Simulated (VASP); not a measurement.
Here is a VASP 6.6.1 calculation.

File INCAR:

```
PREC = Accurate
ENCUT = 600
EDIFF = 1E-6
ISMEAR = -1
SIGMA = 0.05
LREAL = F
LASPH = T
NELM = 200
ALGO = Normal
ISIF = 2
LWAVE = F
LCHARG = T
ISPIN = 2
MAGMOM = 2 2 0 0 0 0
LORBIT = 11
LMAXMIX = 4
GGA = PE
ALDAC = 0.0
AGGAC = 0.0
LELF = T
LVHAR = T
NBANDS = 38
GGA_COMPAT = F
```

KPOINTS

```
Automatic mesh
0
Gamma
  6 6 9
```

File POSCAR:

```
VO2
1.0
    4.5956009987      0.0000000000      0.0000000000
    0.0000000000      4.5956009987      0.0000000000
    0.0000000000      0.0000000000      3.1041602572
V O
2 4
Direct
    0.5000000000      0.5000000000      0.5000000000
    0.0000000000      0.0000000000      0.0000000000
    0.2003580000      0.7996420000      0.5000000000
    0.7996420000      0.2003580000      0.5000000000
    0.7003580000      0.7003580000      0.0000000000
    0.2996420000      0.2996420000      0.0000000000
```

Potentials or basis: VASP PAW PBE potentials, release 64 (V_sv, O).

Launch:

```bash
$ cat potpaw_PBE.64/V_sv/POTCAR potpaw_PBE.64/O/POTCAR > POTCAR
$ mpirun -np 1 vasp_std > vasp.out
```

Task: Estimate the net moment.

Result: 2.00 μB per cell.

Task: What does it give for the pressure?

Result: 0.0 GPa.

Task: Predict the band gap on the k mesh.

Result: Zero (filled and empty bands overlap).

Forces in eV/Å, atoms in the order of the input:
```
V    0.000  0.000  0.000
V    0.000  0.000  0.000
O   -0.112  0.112  0.000
O    0.112 -0.112  0.000
O   -0.112 -0.112  0.000
O    0.112  0.112  0.000
```

Caveat: the stress differs along the axes, from -8 to 4 GPa; semilocal functionals often make such compounds metallic where correlation or magnetic order opens a gap, which also shifts bond lengths.

Timing: the VASP run behind this (6 atoms in its input) took 6.7 min of wall time on one MPI rank of virtual AMD Turin. The host was shared with other jobs, which can slow a run.
